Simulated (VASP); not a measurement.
Wanted: the native input for a VASP 6.6.1 run.

| Property | Result |
| --- | --- |
| Task | single point |
| Functional | r2SCAN |
| Potentials or basis | VASP PAW PBE potentials, release 64 (Zn, S, H) |
| Cutoff | 440 eV |
| k mesh | 4 × 4 × 1 |
| Occupations | methfessel-paxton, width 0.1 eV |
| Spin | no spin polarisation |
| Dipole correction | yes |
| Further INCAR settings | ALGO = Normal; EDIFF = 1e-06; NBANDS = 26 |

The system is Zn2HS2, a slab with vacuum.

```
Zn S H
1.0
     3.82120    0.00000    0.00000
     0.00000    3.82120    0.00000
     0.00000    0.00000   23.05300
Zn S H
2 2 1
Direct
  0.00000 0.50000 0.44467
  0.50000 0.00000 0.56188
  0.00000 0.00000 0.38607
  0.50000 0.50000 0.50328
  0.00000 0.00000 0.58436
```

One way to write it, as run:

POSCAR

```
Zn2HS2
1.0
    3.8212050000      0.0000000000      0.0000000000
    0.0000000000      3.8212050000      0.0000000000
    0.0000000000      0.0000000000     23.0529999517
Zn S H
2 2 1
Direct
    0.0000000000      0.5000000000      0.4446709758
    0.5000000000      1.0000000000      0.5618791471
    0.0000000000      0.0000000000      0.3860668902
    0.5000000000      0.5000000000      0.5032750615
    1.0000000000      1.0000000000      0.5843600037
```

INCAR.step1

```
ALGO = Normal
DIPOL = 0.5 0.5 0.496
EDIFF = 1E-5
ENCUT = 440
GGA = PE
GGA_COMPAT = False
IDIPOL = 3
ISMEAR = 1
LASPH = True
LCHARG = False
LDIPOL = True
LREAL = False
LWAVE = True
NBANDS = 26
NELM = 120
NELMDL = -8
PREC = Accurate
SIGMA = 0.1
```

INCAR.step2

```
ALGO = Normal
DIPOL = 0.5 0.5 0.496
EDIFF = 1E-6
ENCUT = 440
GGA_COMPAT = False
IDIPOL = 3
ISIF = 2
ISMEAR = 1
ISTART = 1
LASPH = True
LCHARG = True
LDIPOL = True
LELF = True
LMIXTAU = True
LREAL = False
LVACPOTAV = True
LVHAR = True
LWAVE = False
METAGGA = R2SCAN
NBANDS = 26
NELM = 120
PREC = Accurate
SIGMA = 0.1
```

KPOINTS

```
k-points
0
Gamma
  4 4 1
```

Potentials or basis: VASP PAW PBE potentials, release 64 (Zn, S, H).

Run with:

```console
$ cat potpaw_PBE.64/Zn/POTCAR potpaw_PBE.64/S/POTCAR potpaw_PBE.64/H/POTCAR > POTCAR
$ cp INCAR.step1 INCAR
$ mpirun -np 1 vasp_std > vasp.out
$ cp INCAR.step2 INCAR
$ mpirun -np 1 vasp_std > vasp.out
```

Results of the run:

The largest force is 0.583 eV/Å. The band gap on the k mesh is zero (an odd number of electrons rules out a gap without spin polarisation).

Caveat: the k points lie up to 0.41 Å⁻¹ apart, too coarse for converged energies and pressures of a metal; the PAW data sets were made with another functional, which shifts forces and pressure a little; an odd number of electrons without spin polarisation forces a metal; a magnetic or distorted state may lie lower.

Run time: 21 min on 1 thread of Intel Xeon 8259CL (shared host), peak memory 0.42 GiB.
